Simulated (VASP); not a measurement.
Wanted: the native input for a VASP 6.6.1 run.

```yaml
Task: single point
Functional: PBE
Potentials_or_basis: VASP PAW PBE potentials, release 64 (Si, O, Y_sv)
Cutoff: 520 eV
k_mesh: 1 × 1 × 1, shifted
Occupations: fermi-dirac, width 0.01 eV
Spin: collinear spin
Fixed_moment: 1 μB
Dipole_correction: no
Further_INCAR_settings: LREAL = Auto; ALGO = Normal; EDIFF = 1e-06; NBANDS = 124
```

The structure of YSi11O23 (a cell with a defect) lies in POSCAR:

```
YSi11O23
1.0
   -2.5104095100      4.3481568300      5.5092742100
    5.0208190300      0.0000000000      5.5092742100
    5.0208190300      8.6963136500      0.0000000000
Si O Y
11 23 1
Direct
    0.4100937700      0.9141280280      0.0497239394
    0.8966026621      0.4143023182      0.2790544486
    0.0063061668     -0.0119907631      0.2492530611
    0.5239568625      0.5132650622     -0.0076827508
   -0.0816814706      0.6336451021      0.4767864881
    0.5828945520      0.0894208672      0.2148753078
    0.3975879805      0.9531354934      0.5345874464
    0.9301796313      0.4227105528      0.7956252916
   -0.0084762948      0.0182367456      0.7490884668
    0.1158226115      0.5792255661      0.9465432656
    0.5866981971      0.0697044182      0.7032160376
   -0.0187533767      0.4613102194      0.3929110380
    0.5096689453      0.9580922683      0.1531245937
    0.0691818556      0.7843440029      0.3751337145
    0.5844789974      0.3024231268      0.1021233469
    0.1734248891     -0.0047865232      0.0960133705
    0.6649190536      0.4734025766      0.3117978243
    0.0166965580      0.5212191251      0.6190855073
    0.8048297980      0.9737823434      0.2283739866
    0.4495378833      0.6766333261      0.0850751033
    0.9833187861      0.1774061581      0.3019305432
    0.4466151943      0.1210160182      0.3754290869
    0.9965219840      0.5380360499      0.1165169714
    0.0840457299      0.4325401019      0.8721444845
    0.5548132600      0.9223584490      0.6264662423
    0.0457557263      0.8095758147      0.8663204007
    0.1835824871      0.0644783187      0.6191034238
    0.7148277990      0.5536543519      0.8570741493
    0.3508689033      0.5196885998      0.9269693236
    0.8246880839      1.0165700589      0.6802375252
    0.4009680052      0.7516598652      0.5114374215
    0.9146246361      0.1992021160      0.8270856976
    0.4920600575      0.0096463188      0.8798940572
    1.4907404271      0.2918646177      0.6333782395
    0.3921683076      0.5063186457      0.4623589784
```

The input as run:

INCAR

```
SYSTEM = YSi11O23
ALGO = Normal
EDIFF = 1E-6
ENCUT = 520
GGA = PE
GGA_COMPAT = .FALSE.
ISIF = 2
ISMEAR = -1
ISPIN = 2
LASPH = .TRUE.
LCHARG = .TRUE.
LELF = .TRUE.
LMAXMIX = 4
LORBIT = 11
LREAL = Auto
LVHAR = .TRUE.
LWAVE = .FALSE.
MAGMOM = 0.029 0.029 0.029 0.029 0.029 0.029 0.029 0.029 0.029 0.029 0.029 0.029 0.029 0.029 0.029 0.029 0.029 0.029 0.029 0.029 0.029 0.029 0.029 0.029 0.029 0.029 0.029 0.029 0.029 0.029 0.029 0.029 0.029 0.029 0.029
NBANDS = 124
NELM = 200
NUPDOWN = 1.0
PREC = Accurate
SIGMA = 0.01
```

KPOINTS

```
Automatic mesh
0
Gamma
  1 1 1
  0.25 0.25 0.25
```

Potentials or basis: VASP PAW PBE potentials, release 64 (Si, O, Y_sv).

Launch:

```console
$ cat potpaw_PBE.64/Si/POTCAR potpaw_PBE.64/O/POTCAR potpaw_PBE.64/Y_sv/POTCAR > POTCAR
$ mpirun -np 1 vasp_std > vasp.out
```

It gave:

```json
{
 "Pressure": "1.9 GPa",
 "Largest force": "0.183 eV/Å",
 "Net moment": "1.00 μB per cell",
 "Site moments": "Si +0.00, -0.00, +0.30 (each value once); O +0.07, +0.00, +0.05, +0.01, +0.02 (each value once); Y +0.00 μB",
 "Valence electrons inside the program's atomic spheres": "Si 1.63, 1.64, 1.59, 1.62 (each value once); O 5.21, 5.24, 5.18, 5.26, 5.16, 5.20, 5.23, 5.15 (each value once); Y 9.82"
}
```

Caveat: the k points lie up to 0.92 Å⁻¹ apart, too coarse for converged energies, forces and pressures; the total moment is fixed, so each spin has its own Fermi level and the state may be an excited one.

Wall time 5.2 min on 1 thread of Intel(R) Xeon(R) Platinum 8259CL CPU @ 2.50GHz (Skylake/Cascade Lake), on a shared host, peak memory 0.76 GiB.
